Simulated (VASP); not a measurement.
Input of a VASP 6.6.1 run:

INCAR

```
SYSTEM = Sb
PREC     = Accurate       ! precision mode
ENCUT    = 500            ! plane-wave cutoff, eV
EDIFF    = 1E-7           ! SCF threshold, eV
ISMEAR   = -1             ! smearing method
SIGMA    = 0.05           ! smearing width, eV
LREAL    = .False.        ! projectors in reciprocal space
LASPH    = .True.         ! aspherical terms in the spheres
NELM     = 120            ! most SCF steps
ALGO     = Normal         ! electronic algorithm
ISIF     = 4              ! what is computed and relaxed
LWAVE    = .False.        ! write WAVECAR
LCHARG   = .False.        ! write CHGCAR
IBRION   = 2              ! ionic algorithm
NSW      = 50             ! ionic steps
EDIFFG   = -0.005         ! ionic threshold
GGA_COMPAT= .False.      
NELMIN   = 4
```

KPOINTS

```
Automatic mesh
0
Gamma
  14 14 8
  0 0 0
```

The input POSCAR:

```
Sb
1.0
    2.9059435184      0.0000000000      0.0000000000
   -1.4529717592      2.5166209089      0.0000000000
    0.0000000000      0.0000000000      4.7748010108
Sb
2
Direct
    0.3333333333      0.6666666667      0.2500000000
    0.6666666667      0.3333333333      0.7500000000
```

Potentials or basis: VASP PAW LDA potentials, release 64 (Sb).

Run with:

```console
$ cat potpaw_LDA.64/Sb/POTCAR > POTCAR
$ mpirun -np 1 vasp_std > vasp.out
```

(1) What does it give for the band gap on the k mesh?

## Answers

(1) zero (bands 5 and 6 overlap by 12.09 eV).

Caveat: spin-orbit coupling is left out, which moves the levels of the heavy elements.

The LDA cell relaxation behind this (2 atoms in its input) took 41 s of wall time on one MPI rank of Intel Xeon 8481C. The host was shared, so the time is rough.
